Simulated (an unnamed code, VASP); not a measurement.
CdTe in VASP and in the unnamed code

```
Cd Te
1.0
     0.00000    3.20500    3.20500
     3.20500    0.00000    3.20500
     3.20500    3.20500    0.00000
Cd Te
1 1
Cartesian
  0.0000 0.0000 0.0000
  4.8075 4.8075 4.8075
```

Alike in both runs: task single point; functional PBE-based global hybrid with a share of 0.4 of exact exchange; k mesh 2 × 2 × 2; no spin polarisation.

|  | VASP | unnamed code |
| --- | --- | --- |
| version | VASP 6.6.1 | unnamed code |
| potentials or method | VASP PAW PBE potentials, release 64 (Cd, Te), cutoff 400 eV | plane waves, PAW |
| occupations | gaussian, width 0.01 eV | fixed |
| valence electrons in the cell | 18 | 36 |

```csv
,VASP,unnamed code,unnamed code less VASP
gap on the k mesh at the Fermi level (eV),3.81,3.79,-0.024
```

VASP's potentials were made for PBE, not for PBE-based global hybrid. VASP's potentials hold 18 valence electrons a cell and the unnamed code's 36, so a difference there can come from the potentials and not from the codes.

The k mesh is coarse, so the values compare programs but aren't converged. Neither program's run includes spin-orbit coupling.
